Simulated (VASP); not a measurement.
Set up this calculation in VASP 6.6.1, as the native input.

| Property | Result |
| --- | --- |
| Task | single point |
| Functional | r2SCAN |
| Potentials or basis | VASP PAW PBE potentials, release 64 (C) |
| Cutoff | 660 eV |
| k mesh | 19 × 19 × 19 |
| Occupations | fermi-dirac, width 0.1 eV |
| Spin | no spin polarisation |
| Dipole correction | no |
| Further INCAR settings | ALGO = Normal; EDIFF = 1e-06; NBANDS = 8 |

The system is C.

```
C
1.0
     0.00000    1.53713    1.53713
     1.53713    0.00000    1.53713
     1.53713    1.53713    0.00000
C
1
Cartesian
  0.0000 0.0000 0.0000
```

These files were run (other wordings do the same):

POSCAR

```
C
1.0
    0.0000000000      1.5371280000      1.5371280000
    1.5371280000      0.0000000000      1.5371280000
    1.5371280000      1.5371280000      0.0000000000
C
1
Direct
    0.0000000000      0.0000000000      0.0000000000
```

INCAR.step1

```
SYSTEM = C
  PREC = Accurate
  ENCUT = 660
  ISMEAR = -1
  SIGMA = 0.1
  LREAL = .FALSE.
  LASPH = .TRUE.
  NELM = 120
  NBANDS = 8
  GGA = PE
  ALGO = Normal
  EDIFF = 1E-5
  LWAVE = .TRUE.
  LCHARG = .FALSE.
  GGA_COMPAT = .FALSE.
```

INCAR.step2

```
SYSTEM = C
  PREC = Accurate
  ENCUT = 660
  EDIFF = 1E-6
  ISMEAR = -1
  SIGMA = 0.1
  LREAL = .FALSE.
  LASPH = .TRUE.
  NELM = 120
  ALGO = Normal
  ISIF = 2
  LWAVE = .FALSE.
  LCHARG = .FALSE.
  METAGGA = R2SCAN
  LMIXTAU = .TRUE.
  NBANDS = 8
  ISTART = 1
  GGA_COMPAT = .FALSE.
```

KPOINTS

```
Automatic mesh
0
G
  19 19 19
  0 0 0
```

Potentials or basis: VASP PAW PBE potentials, release 64 (C).

The run is started by

```bash
$ cat potpaw_PBE.64/C/POTCAR > POTCAR
$ cp INCAR.step1 INCAR
$ mpirun -np 1 vasp_std > vasp.out
$ cp INCAR.step2 INCAR
$ mpirun -np 1 vasp_std > vasp.out
```

It gave:

| Property | Result |
| --- | --- |
| Pressure | 3.0 GPa |
| Band gap on the k mesh | zero (bands 2 and 3 overlap by 12.00 eV) |

Caveat: the PAW data sets were made with another functional, which shifts forces and pressure a little.

Run time: 46 s on 1 thread of Intel Xeon 8481C, with other jobs on the host, peak memory 0.12 GiB.
